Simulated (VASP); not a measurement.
Set up this calculation in VASP 6.6.1, as the native input.

* Task: single point
* Functional: HSE06
* Potentials or basis: VASP PAW PBE potentials, release 64 (Mo_sv, S)
* Cutoff: 520 eV
* k mesh: 6 × 6 × 1
* Occupations: gaussian, width 0.01 eV
* Spin: no spin polarisation
* Dipole correction: yes
* Grid for exact exchange (PRECFOCK): Normal
* Further INCAR settings: ALGO = Normal; EDIFF = 1e-06; NBANDS = 20
* Share of exact exchange: 0.25
* Screening parameter: 0.2079 1/Å

System: MoS2, a slab with vacuum.

```
Mo S
1.0
     3.18388    0.00000    0.00000
    -1.59194    2.75732    0.00000
     0.00000    0.00000   30.57252
Mo S
1 2
Cartesian
  0.0000 1.8382 9.0000
  1.5919 0.9191 10.5524
  1.5919 0.9191 7.4476
```

The input as run:

POSCAR

```
MoS2
1.0
    3.1838783405      0.0000000000      0.0000000000
   -1.5919391702      2.7573195254      0.0000000000
    0.0000000000      0.0000000000     30.5725179208
Mo S
1 2
Direct
    0.3333333333      0.6666666667      0.2943820337
    0.6666666667      0.3333333333      0.3451609968
    0.6666666667      0.3333333333      0.2436030705
```

INCAR.step1

```
SYSTEM = MoS2
ALGO = Normal
DIPOL = 0.5 0.5 0.294
EDIFF = 1E-5
ENCUT = 520
GGA = PE
IDIPOL = 3
ISIF = 2
ISMEAR = 0
LASPH = .TRUE.
LCHARG = .FALSE.
LDIPOL = .TRUE.
LREAL = .FALSE.
LWAVE = .TRUE.
NBANDS = 20
NELM = 60
PREC = Accurate
SIGMA = 0.01
```

INCAR.step2

```
SYSTEM = MoS2
ALGO = Normal
DIPOL = 0.5 0.5 0.294
EDIFF = 1E-6
ENCUT = 520
GGA = PE
HFSCREEN = 0.2079
IDIPOL = 3
ISIF = 2
ISMEAR = 0
ISTART = 1
LASPH = .TRUE.
LCHARG = .FALSE.
LDIPOL = .TRUE.
LHFCALC = .TRUE.
LREAL = .FALSE.
LWAVE = .FALSE.
NBANDS = 20
NELM = 60
PREC = Accurate
PRECFOCK = Normal
SIGMA = 0.01
```

KPOINTS

```
k-points
0
G
  6 6 1
  0 0 0
```

Potentials or basis: VASP PAW PBE potentials, release 64 (Mo_sv, S).

Launch:

```sh
$ cat potpaw_PBE.64/Mo_sv/POTCAR potpaw_PBE.64/S/POTCAR > POTCAR
$ cp INCAR.step1 INCAR
$ mpirun -np 1 vasp_std > vasp.out
$ cp INCAR.step2 INCAR
$ mpirun -np 1 vasp_std > vasp.out
```

It gave:

```json
{
  "Largest force": "0.343 eV/Å",
  "Band gap on the k mesh": "2.12 eV"
}
```

Caveat: the PAW data sets were made with another functional, which shifts forces and pressure a little.

Run time: 56 min on 1 thread of AMD EPYC 7R43 64-Core Processor (Zen 3), on a shared host, peak memory 0.47 GiB.
